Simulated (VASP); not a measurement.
# CaO (P6_3/mmc) in VASP: G0W0 quasiparticle levels with r2SCAN

Aim: the G0W0 quasiparticle levels of CaO with r2SCAN.

All numbers are computed with VASP 6.6.1; they aren't measurements. Logs are shortened: lines on timing, memory, paths and dates and some standing lists are left out, and cuts for length are marked.

## (1) The cell of the first run

The structure is hexagonal, space group P6_3/mmc (No. 194). The conventional cell has a = 3.981 Å, b = 3.981 Å, c = 4.770 Å, α = 90.00°, β = 90.00°, γ = 120.00°. Within 3.0 Å of Ca (site symmetry -6m2) lie 5 O at 2.30 to 2.39 Å. Within 3.0 Å of O (site symmetry -6m2) lie 5 Ca at 2.30 to 2.39 Å.

## (2) G0W0 quasiparticle levels, r2SCAN

POSCAR

```
CaO
1.0
    3.9810268700      0.0000000000      0.0000000000
   -1.9905134350      3.4476704026      0.0000000000
    0.0000000000      0.0000000000      4.7701151863
Ca O
2 2
Direct
    0.3333333333      0.6666666667      0.2500000000
    0.6666666667      0.3333333333      0.7500000000
    0.6666666667      0.3333333333      0.2500000000
    0.3333333333      0.6666666667      0.7500000000
```

INCAR.step1

```
SYSTEM = CaO
PREC     = Accurate       ! precision mode
ENCUT    = 500            ! plane-wave cutoff, eV
EDIFF    = 1E-8           ! SCF threshold, eV
ISMEAR   = 0              ! smearing method
SIGMA    = 0.01           ! smearing width, eV
LREAL    = .False.        ! projectors in reciprocal space
LASPH    = .True.         ! aspherical terms in the spheres
NELM     = 60             ! most SCF steps
ALGO     = Normal         ! electronic algorithm
LWAVE    = .True.         ! write WAVECAR
LCHARG   = .False.        ! write CHGCAR
METAGGA  = R2SCAN         ! meta-GGA
LMIXTAU  = .True.
```

INCAR.step2

```
SYSTEM = CaO
PREC     = Accurate       ! precision mode
ENCUT    = 500            ! plane-wave cutoff, eV
EDIFF    = 1E-8           ! SCF threshold, eV
ISMEAR   = 0              ! smearing method
SIGMA    = 0.01           ! smearing width, eV
LREAL    = .False.        ! projectors in reciprocal space
LASPH    = .True.         ! aspherical terms in the spheres
NELM     = 1              ! most SCF steps
ALGO     = Exact          ! electronic algorithm
LWAVE    = .True.         ! write WAVECAR
LCHARG   = .False.        ! write CHGCAR
METAGGA  = R2SCAN         ! meta-GGA
LMIXTAU  = .True.       
NBANDS   = 122            ! bands
LOPTICS  = .True.         ! frequency-dependent dielectric function
ISTART   = 1
```

INCAR.step3

```
SYSTEM = CaO
PREC     = Accurate       ! precision mode
ENCUT    = 500            ! plane-wave cutoff, eV
EDIFF    = 1E-8           ! SCF threshold, eV
ISMEAR   = 0              ! smearing method
SIGMA    = 0.01           ! smearing width, eV
LREAL    = .False.        ! projectors in reciprocal space
LASPH    = .True.         ! aspherical terms in the spheres
ALGO     = EVGW0          ! electronic algorithm
LWAVE    = .False.        ! write WAVECAR
LCHARG   = .False.        ! write CHGCAR
METAGGA  = R2SCAN         ! meta-GGA
LMIXTAU  = .True.       
NELMGW   = 1            
NBANDS   = 122            ! bands
ENCUTGW  = 80.0           ! cutoff of the response function
NOMEGA   = 96             ! frequency points
PRECFOCK = Fast         
ISTART   = 1            
NBANDSGW = 24           
OMEGAMAX = 20
```

KPOINTS

```
regular mesh
0
Gamma
  6 6 4
  0 0 0
```

Potentials or basis: VASP PAW PBE potentials, release 64 (Ca_sv_GW, O_GW).

Command:

```bash
> cat potpaw_PBE.64/Ca_sv_GW/POTCAR potpaw_PBE.64/O_GW/POTCAR > POTCAR
> cp INCAR.step1 INCAR
> mpirun -np 1 vasp_std > vasp.out
> cp INCAR.step2 INCAR
> mpirun -np 1 vasp_std > vasp.out
> cp INCAR.step3 INCAR
> mpirun -np 1 vasp_std > vasp.out
```

OUTCAR:

```text
SYSTEM = CaO
   PREC = Accurate
   ENCUT = 500
   EDIFF = 1E-8
   ISMEAR = 0
   LREAL = .False.
   LASPH = .True.
   METAGGA = R2SCAN
   NELMGW = 1
   ENCUTGW = 80.0
   PRECFOCK = Fast
   ISTART = 1

 ion  position               nearest neighbor table
   1  0.333  0.667  0.250-   3 2.30   3 2.30   3 2.30   4 2.39   4 2.39   2 3.31   2 3.31   2 3.31
                             2 3.31   2 3.31   2 3.31
   2  0.667  0.333  0.750-   4 2.30   4 2.30   4 2.30   3 2.39   3 2.39   1 3.31   1 3.31   1 3.31
                             1 3.31   1 3.31   1 3.31
   3  0.667  0.333  0.250-   1 2.30   1 2.30   1 2.30   2 2.39   2 2.39
   4  0.333  0.667  0.750-   2 2.30   2 2.30   2 2.30   1 2.39   1 2.39

  LATTYP: Found a hexagonal cell.
 ALAT       =     3.9810268700
 C/A-ratio  =     1.1982122558

  Lattice vectors:

 A1 = (   3.9810268700,   0.0000000000,   0.0000000000)
 A2 = (  -1.9905134350,   3.4476704026,   0.0000000000)
 A3 = (   0.0000000000,   0.0000000000,   4.7701151863)

Analysis of symmetry for initial positions (statically):
=====================================================================
 Subroutine PRICEL returns:
 Original cell was already a primitive cell.

 Routine SETGRP: Setting up the symmetry group for a
 hexagonal supercell.

 Subroutine GETGRP returns: Found 24 space group operations
 (whereof 12 operations were pure point group operations)
 out of a pool of 24 trial point group operations.

The static configuration has the point symmetry D_3d.
 The point group associated with its full space group is D_6h.

Analysis of symmetry for dynamics (positions and initial velocities):
=====================================================================
 Subroutine PRICEL returns:
 Original cell was already a primitive cell.

 Routine SETGRP: Setting up the symmetry group for a
 hexagonal supercell.

 Subroutine GETGRP returns: Found 24 space group operations
 (whereof 12 operations were pure point group operations)
 out of a pool of 24 trial point group operations.

The dynamic configuration has the point symmetry D_3d.
 The point group associated with its full space group is D_6h.

 Subroutine INISYM returns: Found 24 space group operations
 (whereof 12 operations are pure point group operations),
 and found     1 'primitive' translations

----------------------------------------------------------------------------------------

                                     Primitive cell

  volume of cell :      65.4711

  direct lattice vectors                    reciprocal lattice vectors
     3.981026870  0.000000000  0.000000000     0.251191472  0.145025464  0.000000000
    -1.990513435  3.447670403  0.000000000     0.000000000  0.290050928  0.000000000
     0.000000000  0.000000000  4.770115186     0.000000000  0.000000000  0.209638544

  length of vectors
     3.981026870  3.981026870  4.770115186     0.290050928  0.290050928  0.209638544

  position of ions in fractional coordinates (direct lattice)
     0.333333333  0.666666667  0.250000000
     0.666666667  0.333333333  0.750000000
     0.666666667  0.333333333  0.250000000
     0.333333333  0.666666667  0.750000000

  ion indices of the primitive-cell ions
   primitive index   ion index
                 1           1
                 2           2
                 3           3
                 4           4

----------------------------------------------------------------------------------------

 KPOINTS: regular mesh

Automatic generation of k-mesh.
 Grid dimensions read from file:
 generate k-points for:    6    6    4

 Generating k-lattice:

  Cartesian coordinates                     Fractional coordinates (reciprocal lattice)
     0.041865245  0.024170911  0.000000000     0.166666667  0.000000000  0.000000000
     0.000000000  0.048341821  0.000000000     0.000000000  0.166666667  0.000000000
     0.000000000  0.000000000  0.052409636     0.000000000  0.000000000  0.250000000

  Length of vectors
     0.048341821  0.048341821  0.052409636

  Shift w.r.t. Gamma in fractional coordinates (k-lattice)
     0.000000000  0.000000000  0.000000000

 Subroutine IBZKPT returns following result:
 ===========================================

 Found     21 irreducible k-points:

 Following reciprocal coordinates:
            Coordinates               Weight
  0.000000  0.000000  0.000000      1.000000
  0.166667  0.000000  0.000000      6.000000
  0.333333 -0.000000  0.000000      6.000000
  0.500000 -0.000000  0.000000      3.000000
  0.166667  0.166667  0.000000      6.000000
  0.333333  0.166667  0.000000     12.000000
[... 13 lines left out ...]
  0.333333  0.166667  0.500000     12.000000
  0.333333  0.333333  0.500000      2.000000
   k-points           NKPTS =     21   k-points in BZ     NKDIM =    144   number of bands    NBANDS=    122
   number of dos      NEDOS =    301   number of ions     NIONS =      4
   total plane-waves  NPLWV =  32400
   dimension x,y,z NGX =    30 NGY =   30 NGZ =   36
   dimension x,y,z NGXF=    60 NGYF=   60 NGZF=   72
   ions per type =               2   2
   NGX,Y,Z   is equivalent  to a cutoff of  12.53, 12.53, 12.55 a.u.
   NGXF,Y,Z  is equivalent  to a cutoff of  25.06, 25.06, 25.09 a.u.
 SYSTEM =  CaO
   PREC   = accura    normal or accurate (medium, high low for compatibility)
   ISTART =      1    job   : 0-new  1-cont  2-samecut
   ICHARG =      0    charge: 1-file 2-atom 10-const
   ISPIN  =      1    spin polarized calculation?
   LNONCOLLINEAR =      F non collinear calculations
   LSORBIT =      F    spin-orbit coupling
   LASPH  =      T    aspherical Exc in radial PAW
   ENCUT  =  500.0 eV  36.75 Ry    6.06 a.u.   7.26  7.26  8.70*2*pi/ulx,y,z
   NELM   =     60;   NELMIN=  2; NELMDL=  0     # of ELM steps
   EDIFF  = 0.1E-07   stopping-criterion for ELM
   LREAL  =      F    real-space projection
   EDIFFG = 0.1E-06   stopping-criterion for IOM
   NSW    =      0    number of steps for IOM
   IBRION =     -1    ionic relax: 0-MD 1-quasi-New 2-CG
   NFREE  =      0    steps in history (QN), initial steepest desc. (CG)
   ISIF   =      0    stress and relaxation
   ISYM   =      3    0-nonsym 1-usesym 2-fastsym
   POTIM  = 0.5000    time-step for ionic-motion
   TEBEG  =    0.0;   TEEND  =   0.0 temperature during run
   PSTRESS=    0.0 pullay stress
   NELECT =      32.0000    total number of electrons
   NUPDOWN=      -1.0000    fix difference up-down
   EMIN   =  10.00;   EMAX   =-10.00  energy-range for DOS
   EFERMI =   0.00;   METHOD = LEGACY
   ISMEAR =     0;   SIGMA  =   0.01  broadening in eV -4-tet -1-fermi 0-gaus
   EFERMI_NEDOS =   21; number of points for ismear=-14 and -15
   IALGO  =     38    algorithm
   IMIX   =      4    mixing-type and parameters
     AMIX     =   0.40;   BMIX     =  1.00
     AMIX_MAG =   1.60;   BMIX_MAG =  1.00
  volume/ion in A,a.u.               =      16.37       110.46
  Fermi-wavevector in a.u.,A,eV,Ry     =   1.289560  2.436915 22.626016  1.662965
  Thomas-Fermi vector in A             =   2.421445
   LORBIT       =      0    0 simple, 1 ext, 2 COOP (PROOUT), +10 PAW based schemes
   METAGGA = R2SCAN    functional components
   LHFCALC =     T    Hartree Fock is set to
   PRECFOCK=fast      Normal, Fast or Accurate (Low or Medium for compatibility)
   ENCUT4O =  -1.0   cutoff for four orbital integrals eV
   NKREDX  =     1    reduce k-point grid by
   NKREDY  =     1    reduce k-point grid by
   NKREDZ  =     1    reduce k-point grid by
   AEXX    =    1.0000 exact exchange contribution
   HFSCREEN=    0.0000 screening length (either q_TF or 0.3 A-1)
   HFSCREENC=   0.0000 screening length for correlation (either q_TF or 0.3 A-1)
   ENCUTFOCK=  -1.0 apply spherical cutoff to Coloumb kernel
   IVDW    =     0    specifies the selected vdW correction
   LEPSILON=     F    determine dielectric tensor
   LRPA    =     F    only Hartree local field effects (RPA)
   LRPAFORCE           =     F    calculate RPA forces
   ENCUTGW             =  80.0    cutoff for response function in eV
   ENCUTGWSOFT         =  64.0    soft cutoff for Coulomb kernel in GW response function in eV
   ENCUTLF             =  -1.0    cutoff for local field effects
   NELMGW              =     1    number of iterations in solving QP/BSE equation
   NELMHF              =     1    number of iterations in the inner HF iteration
   NKREDLFX            =     1    NKREDLFY  =   1   NKREDLFZ  =   1
 non-spin polarized calculation
 Gauss-broadening in eV      SIGMA  =   0.01
  energy-cutoff  :      500.00
  volume of cell :       65.47
 maximum number of plane-waves:      1683
 NGX is ok and might be reduce to    30
   NGX = 15   NGY = 15   NGZ = 17
 maximum number of plane-waves:       113
 NGX is ok and might be reduce to    14

 QP shifts <psi_nk| G(iteration)W_0 |psi_nk>: iteration 1
 for sc-GW calculations column KS-energies equals QP-energies in previous step
 and V_xc(KS)=  KS-energies - (<T + V_ion + V_H > + <T+V_H+V_ion>^1  + <V_x>^1)

 k-point   1 :       0.0000    0.0000    0.0000
  band No.  KS-energies  QP-energies   sigma(KS)   V_xc(KS)     V^pw_x(r,r')   Z            occupation Imag(sigma)

      1     -36.0730     -37.5441     -24.5136     -22.2556     -34.4434       0.6515       2.0000       0.5173
      2     -35.9405     -37.4115     -24.6103     -22.3855     -34.5395       0.6612       2.0000       0.5194
      3     -16.5382     -18.5763     -22.8231     -20.2351     -27.6702       0.7875       2.0000       0.2677
      4     -16.2911     -18.2647     -23.1014     -20.5650     -27.8738       0.7781       2.0000       0.1942
      5     -16.2911     -18.2647     -23.1014     -20.5650     -27.8738       0.7781       2.0000       0.1942
      6     -16.0936     -18.0312     -23.2754     -20.7706     -28.0062       0.7735       2.0000       0.1559
[... 16 lines left out ...]
     23      12.0911      14.5017     -11.3961     -14.4623      -6.8421       0.7862       0.0000      -0.0812
     24      12.2597      14.5229     -12.2431     -15.1078      -8.2135       0.7900       0.0000      -0.0765

 k-point   2 :       0.1667    0.0000    0.0000
  band No.  KS-energies  QP-energies   sigma(KS)   V_xc(KS)     V^pw_x(r,r')   Z            occupation Imag(sigma)

      1     -36.0618     -37.5314     -24.5185     -22.2669     -34.4513       0.6527       2.0000       0.5149
      2     -35.9449     -37.4134     -24.6037     -22.3816     -34.5361       0.6609       2.0000       0.5164
      3     -16.5010     -18.5320     -22.8580     -20.2781     -27.6984       0.7872       2.0000       0.2603
      4     -16.4303     -18.3053     -22.9121     -20.4547     -27.9645       0.7630       2.0000       0.2191
      5     -16.3148     -18.2985     -23.0754     -20.5329     -27.8540       0.7802       2.0000       0.2044
      6     -16.2600     -18.0928     -23.0395     -20.6222     -28.1051       0.7582       2.0000       0.1922
[... 16 lines left out ...]
     23      11.7806      13.7609     -11.0488     -13.4907      -6.9996       0.8110       0.0000      -0.0694
     24      12.0617      14.2721     -12.0368     -14.8401      -7.9157       0.7885       0.0000      -0.0806
[... 502 lines left out ...]
     23      12.2577      14.8673     -12.2373     -15.5244      -7.8275       0.7939       0.0000      -0.0773
     24      12.2577      14.8673     -12.2373     -15.5244      -7.8275       0.7939       0.0000      -0.0773

 k-point  21 :       0.3333    0.3333    0.5000
  band No.  KS-energies  QP-energies   sigma(KS)   V_xc(KS)     V^pw_x(r,r')   Z            occupation Imag(sigma)

      1     -35.9900     -37.4476     -24.5568     -22.3384     -34.5024       0.6570       2.0000       0.4992
      2     -35.9900     -37.4476     -24.5568     -22.3384     -34.5024       0.6570       2.0000       0.4992
      3     -17.1023     -18.6214     -22.1637     -20.0142     -28.1843       0.7067       2.0000       0.2953
      4     -17.1023     -18.6214     -22.1637     -20.0142     -28.1843       0.7067       2.0000       0.2953
      5     -16.2937     -18.2912     -23.0648     -20.5169     -27.8482       0.7840       2.0000       0.2288
      6     -16.2937     -18.2912     -23.0648     -20.5169     -27.8482       0.7840       2.0000       0.2288
[... 16 lines left out ...]
     23      12.2663      14.9255     -12.2212     -15.5687      -7.7559       0.7944       0.0000      -0.0777
     24      12.2663      14.9255     -12.2212     -15.5687      -7.7559       0.7944       0.0000      -0.0777
```

It took 21 min on 1 thread of Intel Xeon 6975P-C (Granite Rapids), shared host; peak memory 1.3 GiB.

Results:

```yaml
Quasiparticle_gap: 4.52 eV
Least_direct_quasiparticle_gap: 4.52 eV
Band_gap_of_the_starting_levels_on_the_mesh: 3.64 eV
Least_direct_gap_of_the_starting_levels_on_the_mesh: 3.64 eV
```

Caveat: bands, screening cutoff and mesh are small and nothing is extrapolated, so the quasiparticle values aren't converged.
